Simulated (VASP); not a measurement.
Here is a VASP 6.6.1 calculation.

INCAR

```
SYSTEM = LaTeCl
PREC = Accurate
ENCUT = 400
EDIFF = 1E-6
ISMEAR = 0
SIGMA = 0.02
LREAL = .False.
LASPH = .True.
NELM = 200
ALGO = Normal
ISIF = 2
LWAVE = .False.
LCHARG = .True.
LDIPOL = .True.
IDIPOL = 3
DIPOL = 0.5 0.5 0.500
GGA = PE
IVDW = 12
LELF = .True.
LVHAR = .True.
LVACPOTAV = .True.
NBANDS = 19
GGA_COMPAT = .False.
LMAXMIX = 6
NELMDL = -8
```

File KPOINTS:

```
Automatic mesh
0
Gamma
  9 9 1
  0 0 0
```

POSCAR

```
LaTeCl
1.0
    4.2682214414      0.0000000000      0.0000000000
   -2.1341107207      3.6963881972      0.0000000000
    0.0000000000      0.0000000000     32.0000000000
La Te Cl
1 1 1
Direct
    0.0000000000      0.0000000000      0.4987572664
    0.3333333333      0.6666666667      0.5577400471
    0.3333333333      0.6666666667      0.4435026864
```

Potentials or basis: VASP PAW PBE potentials, release 64 (La, Te, Cl).

Command:

```sh
$ cat potpaw_PBE.64/La/POTCAR potpaw_PBE.64/Te/POTCAR potpaw_PBE.64/Cl/POTCAR > POTCAR
$ mpirun -np 1 vasp_std > vasp.out
```

Q: Estimate the dispersion energy per atom.

A: -0.208 eV.

Q: Predict the band gap on the k mesh.

A: 1.68 eV (least direct gap 1.81 eV).

Caveat: spin-orbit coupling is left out, which moves the levels of the heavy elements.

Timing: the PBE+D3(BJ) single point behind this (3 atoms in its input) needed 3.1 min on one MPI rank of Intel Xeon 8481C. The host was shared, so the time is rough.
